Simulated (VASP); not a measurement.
Here is a VASP 6.6.1 calculation.

The input INCAR:

```
SYSTEM = MoSe2
PREC = Accurate
ENCUT = 400
EDIFF = 1E-6
ISMEAR = 0
SIGMA = 0.1
LREAL = .False.
LASPH = .True.
NELM = 120
ALGO = Normal
ISIF = 2
LWAVE = .False.
LCHARG = .False.
LDIPOL = .True.
IDIPOL = 3
DIPOL = 0.5 0.5 0.500
GGA = PE
IVDW = 12
NBANDS = 20
GGA_COMPAT = .False.
NELMDL = -8
```

The input KPOINTS:

```
Automatic mesh
0
Gamma
  15 15 1
  0 0 0
```

File POSCAR:

```
MoSe2
1.0
    3.2880000000      0.0000000000      0.0000000000
   -1.6440000000      2.8474915277      0.0000000000
    0.0000000000      0.0000000000     32.0000000000
Mo Se
1 2
Direct
    0.0000000000      0.0000000000      0.5000000000
    0.3333333333      0.6666666667      0.5530781250
    0.6666666667      0.3333333333      0.4469218750
```

Potentials or basis: VASP PAW PBE potentials, release 64 (Mo_sv, Se).

Command:

```sh
$ cat potpaw_PBE.64/Mo_sv/POTCAR potpaw_PBE.64/Se/POTCAR > POTCAR
$ mpirun -np 1 vasp_std > vasp.out
```

Question: Estimate the band gap on the k mesh.

Answer: Zero (bands 13 and 14 overlap by 0.31 eV).

Question: Estimate the dispersion energy per atom.

Answer: -0.345 eV.

Forces in eV/Å, atoms in the order of the input:
```
Mo   0.000  0.000  0.000
Se   0.000  0.000  0.216
Se   0.000  0.000 -0.216
```

The PBE+D3(BJ) single point behind this (3 atoms in its input) took 4.9 min of wall time on one MPI rank of Intel Xeon 8481C. The host was shared with other jobs.
